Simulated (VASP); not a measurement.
# Fe3Co (P4/mmm) in VASP: a series of runs, part 2 of 2

VASP 6.6.1. Earlier steps stand in the parts before.

### 4 Single point, r2SCAN, collinear spin, ferromagnetic start

POSCAR reads:

```
Fe3Co
1.0
    4.0235794450      0.0000000000      0.0000000000
    0.0000000000      4.0235794450      0.0000000000
    0.0000000000      0.0000000000      2.8277051700
Fe Co
3 1
Direct
    0.5000000000      0.5000000000      0.0000000000
    0.5000000000      0.0000000000      0.5000000000
    0.0000000000      0.5000000000      0.5000000000
    0.0000000000      0.0000000000      0.0000000000
```

INCAR.step1 reads:

```
SYSTEM = Fe3Co
PREC = Accurate
ENCUT = 520
ISMEAR = 0
SIGMA = 0.05
LREAL = .False.
LASPH = .True.
NELM = 150
ISPIN = 2
MAGMOM = 2.96 3.16 3.16 2.11
LMAXMIX = 4
NBANDS = 28
GGA = PE
ALGO = Normal
EDIFF = 1E-4
LWAVE = .True.
LCHARG = .False.
```

INCAR.step2 reads:

```
SYSTEM = Fe3Co
PREC = Accurate
ENCUT = 520
EDIFF = 1E-7
ISMEAR = 0
SIGMA = 0.05
LREAL = .False.
LASPH = .True.
NELM = 150
ALGO = Normal
ISIF = 2
LWAVE = .False.
LCHARG = .False.
ISPIN = 2
MAGMOM = 2.96 3.16 3.16 2.11
LORBIT = 11
LMAXMIX = 4
METAGGA = R2SCAN
LMIXTAU = .True.
NBANDS = 28
ISTART = 1
```

KPOINTS reads:

```
Automatic mesh
0
Gamma
  5 5 7
  0 0 0
```

Potentials or basis: VASP PAW PBE potentials, release 64 (Fe, Co).

Command:

```sh
cat potpaw_PBE.64/Fe/POTCAR potpaw_PBE.64/Co/POTCAR > POTCAR
cp INCAR.step1 INCAR
mpirun -np 1 vasp_std > vasp.out
cp INCAR.step2 INCAR
mpirun -np 1 vasp_std > vasp.out
```

OUTCAR:

```text
SYSTEM = Fe3Co
   PREC = Accurate
   ENCUT = 520
   EDIFF = 1E-7
   ISMEAR = 0
   LREAL = .False.
   LASPH = .True.
   NELM = 150
   ISIF = 2
   ISPIN = 2
   LORBIT = 11
   METAGGA = R2SCAN
   ISTART = 1

 ion  position               nearest neighbor table
   1  0.500  0.500  0.000-   2 2.46   3 2.46   2 2.46   3 2.46   2 2.46   2 2.46   3 2.46   3 2.46
                             4 2.85   4 2.85   4 2.85   4 2.85
   2  0.500  0.000  0.500-   1 2.46   4 2.46   1 2.46   4 2.46   1 2.46   1 2.46   4 2.46   4 2.46
                             3 2.85   3 2.85   3 2.85   3 2.85
   3  0.000  0.500  0.500-   1 2.46   4 2.46   1 2.46   4 2.46   4 2.46   4 2.46   1 2.46   1 2.46
                             2 2.85   2 2.85   2 2.85   2 2.85
   4  0.000  0.000  0.000-   2 2.46   3 2.46   2 2.46   3 2.46   3 2.46   3 2.46   2 2.46   2 2.46
                             1 2.85   1 2.85   1 2.85   1 2.85

  LATTYP: Found a simple tetragonal cell.
 ALAT       =     4.0235794450
 C/A-ratio  =     0.7027834814

  Lattice vectors:

[... 1697 lines left out ...]

  FORCE on cell =-STRESS in cart. coord.  units (eV):
  Direction    XX          YY          ZZ          XY          YZ          ZX
  --------------------------------------------------------------------------------------
  -------------------------------------------------------------------------------------
  Total        0.0921134      0.0921134     -0.0873400      0.0000000     -0.0000000      0.0000000
  in kB        3.2238455      3.2238455     -3.0567821      0.0000000     -0.0000000      0.0000000
  external PRESSURE =       1.1303030 kB  Pullay stress =       0.0000000 kB

 VOLUME and BASIS-vectors are now :
 -----------------------------------------------------------------------------
  energy-cutoff  :      520.00
  volume of cell :       45.78
      direct lattice vectors                 reciprocal lattice vectors
     4.023579445  0.000000000  0.000000000     0.248534921  0.000000000  0.000000000
     0.000000000  4.023579445  0.000000000     0.000000000  0.248534921  0.000000000
     0.000000000  0.000000000  2.827705170     0.000000000  0.000000000  0.353643658

 POSITION                                       TOTAL-FORCE (eV/Angst)
 -----------------------------------------------------------------------------------
      2.01179      2.01179      0.00000         0.000000      0.000000      0.000000
      2.01179      0.00000      1.41385         0.000000      0.000000      0.000000
      0.00000      2.01179      1.41385         0.000000      0.000000      0.000000
      0.00000      0.00000      0.00000         0.000000      0.000000      0.000000
 -----------------------------------------------------------------------------------
    total drift:                                0.000000      0.000000     -0.000000

  FREE ENERGIE OF THE ION-ELECTRON SYSTEM (eV)
  ---------------------------------------------------
  free  energy   TOTEN  =       -56.8143530617 eV

  energy  without entropy=      -56.8124655878  energy(sigma->0) =      -56.81340932

 total charge

# of ion       s       p       d       tot
------------------------------------------
    1        0.487   0.561   6.224   7.272
    2        0.486   0.567   6.153   7.206
    3        0.486   0.567   6.153   7.206
    4        0.505   0.562   7.208   8.275
--------------------------------------------------
tot          1.964   2.257  25.737  29.958

 magnetization (x)

# of ion       s       p       d       tot
------------------------------------------
    1       -0.007  -0.103   2.721   2.610
    2       -0.003  -0.100   2.902   2.799
    3       -0.003  -0.100   2.902   2.799
    4       -0.021  -0.116   1.956   1.819
--------------------------------------------------
tot         -0.035  -0.419  10.481  10.027
```

Wall time 6.9 min (1 thread of Intel Xeon 8259CL, shared host); peak memory 0.18 GiB.

Results:

- Free energy: -56.8144 eV
- Pressure: 0.1 GPa
- Net moment: 9.78 μB per cell
- Site moments: Fe +2.61, +2.80 (each value once); Co +1.82 μB
- Valence electrons inside the program's atomic spheres: Fe 7.27, 7.21 (each value once); Co 8.28

Stress tensor (GPa, compression positive):
```
 0.32  0.00  0.00
 0.00  0.32  0.00
 0.00  0.00 -0.31
```

Levels at points of the mesh, in eV from the Fermi level:
Spin up:
| k point | band 17 | band 18 | band 19 | band 20 | band 21 | band 22 | band 23 | band 24 | band 25 | band 26 |
| --- | --- | --- | --- | --- | --- | --- | --- | --- | --- | --- |
| (0.00, 0.00, 0.00) | -1.01 | -1.01 | -0.88 | -0.53 | -0.53 | 0.37 | 0.37 | 6.75 | 6.87 | 9.93 |
Spin down:
```csv
k point,band 10,band 11,band 12,band 13,band 14,band 15
"(0.00, 0.00, 0.00)",-0.19,-0.17,-0.17,1.70,1.87,1.94
```

Caveat: the PAW data sets were made with another functional, which shifts forces and pressure a little.

### 5 Single point, r2SCAN, collinear spin, ferromagnetic start

POSCAR is that of step 4.

INCAR.step1 reads:

```
ALGO     = Normal         # electronic algorithm
EDIFF    = 1E-4           # SCF threshold, eV
ENCUT    = 520            # plane-wave cutoff, eV
GGA      = PE             # functional
ISMEAR   = 0              # smearing method
ISPIN    = 2              # spin polarisation
LASPH    = T              # aspherical terms in the spheres
LCHARG   = F              # write CHGCAR
LMAXMIX  = 4              # l up to which the mixer works
LREAL    = F              # projectors in reciprocal space
LWAVE    = T              # write WAVECAR
MAGMOM   = 2.96 3.16 3.16 2.11 # initial moments
NBANDS   = 28             # bands
NELM     = 150            # most SCF steps
PREC     = Accurate       # precision mode
SIGMA    = 0.1            # smearing width, eV
```

INCAR.step2 reads:

```
ALGO     = Normal         # electronic algorithm
EDIFF    = 1E-6           # SCF threshold, eV
ENCUT    = 520            # plane-wave cutoff, eV
ISIF     = 2              # what is computed and relaxed
ISMEAR   = 0              # smearing method
ISPIN    = 2              # spin polarisation
ISTART   = 1            
LASPH    = T              # aspherical terms in the spheres
LCHARG   = T              # write CHGCAR
LELF     = T              # ELF
LMAXMIX  = 4              # l up to which the mixer works
LMIXTAU  = T            
LORBIT   = 11             # projections on sites
LREAL    = F              # projectors in reciprocal space
LVHAR    = T            
LWAVE    = F              # write WAVECAR
MAGMOM   = 2.96 3.16 3.16 2.11 # initial moments
METAGGA  = R2SCAN         # meta-GGA
NBANDS   = 28             # bands
NELM     = 150            # most SCF steps
PREC     = Accurate       # precision mode
SIGMA    = 0.1            # smearing width, eV
```

KPOINTS reads:

```
k-points
0
Gamma
  5 5 7
```

Command:

```sh
cat potpaw_PBE.64/Fe/POTCAR potpaw_PBE.64/Co/POTCAR > POTCAR
cp INCAR.step1 INCAR
mpirun -np 1 vasp_std > vasp.out
cp INCAR.step2 INCAR
mpirun -np 1 vasp_std > vasp.out
```

Wall time 6.5 min (1 thread of Intel Xeon 8259CL, shared host); peak memory 0.18 GiB.

Results (log left out):

```yaml
Free_energy: -56.8168 eV
Pressure: 0.1 GPa
Net_moment: 9.78 μB per cell
Site_moments: Fe +2.61, +2.80 (each value once); Co +1.82 μB
Valence_electrons_inside_the_program's_atomic_spheres: Fe 7.27, 7.21 (each value once); Co 8.28
```

Stress tensor (GPa, compression positive):
```
 0.27  0.00  0.00
 0.00  0.27  0.00
 0.00  0.00 -0.25
```

Levels at points of the mesh, in eV from the Fermi level:
Spin up:
```tsv
k point	band 17	band 18	band 19	band 20	band 21	band 22	band 23	band 24	band 25	band 26
(0.00, 0.00, 0.00)	-1.01	-1.01	-0.89	-0.53	-0.53	0.36	0.36	6.75	6.87	9.93
```
Spin down:
```csv
k point,band 9,band 10,band 11,band 12,band 13,band 14,band 15,band 16
"(0.00, 0.00, 0.00)",-0.19,-0.19,-0.17,-0.17,1.70,1.87,1.93,2.37
```

Caveat: the PAW data sets were made with another functional, which shifts forces and pressure a little.

### 6 Single point, r2SCAN, collinear spin, ferromagnetic start

POSCAR is that of step 5.

INCAR.step1 reads:

```
ALGO = Normal
EDIFF = 1E-4
ENCUT = 520
GGA = PE
ISMEAR = 0
ISPIN = 2
LASPH = T
LCHARG = F
LMAXMIX = 4
LREAL = F
LWAVE = T
MAGMOM = 2.96 3.16 3.16 2.11
NBANDS = 28
NELM = 150
PREC = Accurate
SIGMA = 0.2
```

INCAR.step2 reads:

```
ALGO = Normal
EDIFF = 1E-7
ENCUT = 520
ISIF = 2
ISMEAR = 0
ISPIN = 2
ISTART = 1
LASPH = T
LCHARG = F
LMAXMIX = 4
LMIXTAU = T
LORBIT = 11
LREAL = F
LWAVE = F
MAGMOM = 2.96 3.16 3.16 2.11
METAGGA = R2SCAN
NBANDS = 28
NELM = 150
PREC = Accurate
SIGMA = 0.2
```

KPOINTS is that of step 5.

Potentials or basis: VASP PAW PBE potentials, release 64 (Fe, Co).

Command:

```sh
cat potpaw_PBE.64/Fe/POTCAR potpaw_PBE.64/Co/POTCAR > POTCAR
cp INCAR.step1 INCAR
mpirun -np 1 vasp_std > vasp.out
cp INCAR.step2 INCAR
mpirun -np 1 vasp_std > vasp.out
```

It took 7.2 min on 1 thread of Intel Xeon 8259CL, shared host; peak memory 0.18 GiB.

It converged, with:

| Item | Value |
| --- | --- |
| Free energy | -56.8271 eV |
| Pressure | 0.1 GPa |
| Net moment | 9.77 μB per cell |
| Site moments | Fe +2.61, +2.80 (each value once); Co +1.81 μB |
| Valence electrons inside the program's atomic spheres | Fe 7.27, 7.21 (each value once); Co 8.28 |

Stress tensor (GPa, compression positive):
```
 0.20  0.00  0.00
 0.00  0.20  0.00
 0.00  0.00 -0.14
```

Levels at points of the mesh, in eV from the Fermi level:
Spin up:
| k point | band 17 | band 18 | band 19 | band 20 | band 21 | band 22 | band 23 | band 24 | band 25 | band 26 |
| --- | --- | --- | --- | --- | --- | --- | --- | --- | --- | --- |
| (0.00, 0.00, 0.00) | -1.03 | -1.03 | -0.91 | -0.55 | -0.55 | 0.34 | 0.34 | 6.73 | 6.85 | 9.90 |
Spin down:
```csv
k point,band 8,band 9,band 10,band 11,band 12,band 13,band 14,band 15,band 16,band 17
"(0.00, 0.00, 0.00)",-0.34,-0.22,-0.22,-0.19,-0.19,1.68,1.85,1.92,2.35,2.35
```

Caveat: the PAW data sets were made with another functional, which shifts forces and pressure a little.

### 7 Single point, r2SCAN, collinear spin, ferromagnetic start

POSCAR is that of step 6.

INCAR.step1 reads:

```
PREC = Accurate ; ENCUT = 520
ISMEAR = 0 ; SIGMA = 0.4
LREAL = F ; LASPH = T
NELM = 150 ; ISPIN = 2
MAGMOM = 2.96 3.16 3.16 2.11 ; LMAXMIX = 4
NBANDS = 28 ; GGA = PE
ALGO = Normal ; EDIFF = 1E-4
LWAVE = T ; LCHARG = F
```

INCAR.step2 reads:

```
PREC = Accurate ; ENCUT = 520
EDIFF = 1E-6 ; ISMEAR = 0
SIGMA = 0.4 ; LREAL = F
LASPH = T ; NELM = 150
ALGO = Normal ; ISIF = 2
LWAVE = F ; LCHARG = F
ISPIN = 2 ; MAGMOM = 2.96 3.16 3.16 2.11
LORBIT = 11 ; LMAXMIX = 4
METAGGA = R2SCAN ; LMIXTAU = T
NBANDS = 28 ; ISTART = 1
```

KPOINTS reads:

```
regular mesh
0
Gamma
  5 5 7
```

Command:

```sh
cat potpaw_PBE.64/Fe/POTCAR potpaw_PBE.64/Co/POTCAR > POTCAR
cp INCAR.step1 INCAR
mpirun -np 1 vasp_std > vasp.out
cp INCAR.step2 INCAR
mpirun -np 1 vasp_std > vasp.out
```

It took 6.9 min on 1 thread of Intel Xeon 8259CL, shared host; peak memory 0.18 GiB.

The run converged. Its results:

```
Free energy                                           : -56.8758 eV
Pressure                                              : 0.5 GPa
Net moment                                            : 9.81 μB per cell
Site moments                                          : Fe +2.62, +2.81 (each value once); Co +1.82 μB
Valence electrons inside the program's atomic spheres : Fe 7.27, 7.21 (each value once); Co 8.28
```

Stress tensor (GPa, compression positive):
```
0.58 0.00 0.00
0.00 0.58 0.00
0.00 0.00 0.26
```

Levels at points of the mesh, in eV from the Fermi level:
Spin up:
| k point | band 17 | band 18 | band 19 | band 20 | band 21 | band 22 | band 23 | band 24 | band 25 | band 26 |
| --- | --- | --- | --- | --- | --- | --- | --- | --- | --- | --- |
| (0.00, 0.00, 0.00) | -1.08 | -1.08 | -0.96 | -0.62 | -0.62 | 0.28 | 0.28 | 6.67 | 6.79 | 9.85 |
Spin down:
```csv
k point,band 9,band 10,band 11,band 12,band 13,band 14,band 15,band 16
"(0.00, 0.00, 0.00)",-0.26,-0.26,-0.24,-0.24,1.63,1.80,1.86,2.31
```

Caveat: so wide a smearing shifts energies and pressures; the PAW data sets were made with another functional, which shifts forces and pressure a little.

### 8 The runs side by side

```tsv
k mesh	smearing	gap on the mesh (eV)	pressure (GPa)	moment (μB)
4 × 4 × 6	gaussian 0.1 eV	none	1.3	9.93
5 × 5 × 7	gaussian 0.01 eV	none	0.1	9.78
5 × 5 × 7	gaussian 0.05 eV	none	0.1	9.78
5 × 5 × 7	gaussian 0.1 eV	none	0.1	9.78
5 × 5 × 7	gaussian 0.2 eV	none	0.1	9.77
5 × 5 × 7	gaussian 0.4 eV	none	0.5	9.81
```

Alike in all rows: task single point; level r2SCAN; potentials or basis VASP PAW PBE potentials, release 64 (Fe, Co); spin collinear, ferromagnetic start; cell as given; cutoff (eV) 520.

Caveats: some runs use coarse meshes; the PAW data sets were made with another functional, which shifts forces and pressure a little; so wide a smearing shifts energies and pressures (at least some runs).

Total energies depend on the potentials used, so only differences within one code and one set of settings carry meaning.
